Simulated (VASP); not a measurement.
## AlCo: single point with PBE

The system is AlCo.

```xyz
2
Lattice="2.7421 0.0000 0.0000 0.0000 2.7421 0.0000 0.0000 0.0000 2.7421" Properties=species:S:1:pos:R:3 pbc="T T T"
Al    0.0000    0.0000    0.0000
Co    1.3711    1.3711    1.3711
```

| Quantity | Value |
| --- | --- |
| Program | VASP 6.6.1 |
| Task | single point |
| Functional | PBE |
| Potentials or basis | VASP PAW PBE potentials, release 64 (Al, Co) |
| Cutoff | 600 eV |
| k mesh | 10 × 10 × 10 |
| Occupations | fermi-dirac, width 0.1 eV |
| Spin | collinear spin, ferromagnetic start |
| Starting moments | [0.0, 3.2] μB |

- Pressure: 27.1 GPa
- Band gap on the k mesh: zero (filled and empty bands overlap)
- Net moment: 0.00 μB per cell
- Valence electrons inside the program's atomic spheres: Al 0.90; Co 8.69

Levels at points of the mesh, in eV from the Fermi level:
Spin up:
| k point | band 2 | band 3 | band 4 | band 5 | band 6 | band 7 | band 8 | band 9 | band 10 | band 11 |
| --- | --- | --- | --- | --- | --- | --- | --- | --- | --- | --- |
| (0.00, 0.00, 0.00) | -3.50 | -3.50 | -0.96 | -0.96 | -0.96 | 6.61 | 6.61 | 6.61 | 9.25 | 9.25 |
| (0.50, 0.00, 0.00) | -7.16 | -2.79 | -1.98 | -1.98 | -0.83 | 0.28 | 8.56 | 11.31 | 11.31 | 12.99 |
| (0.50, 0.50, 0.00) | -3.52 | -2.89 | -2.89 | -1.76 | -1.76 | -0.24 | 2.83 | 4.20 | 14.18 | 16.92 |
| (0.50, 0.50, 0.50) | -4.49 | -4.49 | -0.20 | -0.20 | 2.42 | 2.42 | 2.42 | 5.27 | 6.01 | 6.01 |
Spin down:
```
           k point  band 2  band 3  band 4  band 5  band 6  band 7  band 8  band 9  band 10  band 11
(0.00, 0.00, 0.00)   -3.50   -3.50   -0.96   -0.96   -0.96    6.61    6.61    6.61     9.26     9.26
(0.50, 0.00, 0.00)   -7.16   -2.79   -1.98   -1.98   -0.83    0.28    8.56   11.31    11.31    12.99
(0.50, 0.50, 0.00)   -3.52   -2.89   -2.89   -1.76   -1.76   -0.24    2.83    4.20    14.18    16.92
(0.50, 0.50, 0.50)   -4.49   -4.49   -0.20   -0.20    2.42    2.42    2.42    5.27     6.01     6.01
```

It took 41 s on 1 thread of Intel(R) Xeon(R) Processor (Emerald Rapids), on a shared host, peak memory 0.17 GiB.

Caveat: the cell stands under pressure; the moments typed at the start vanished in this run.
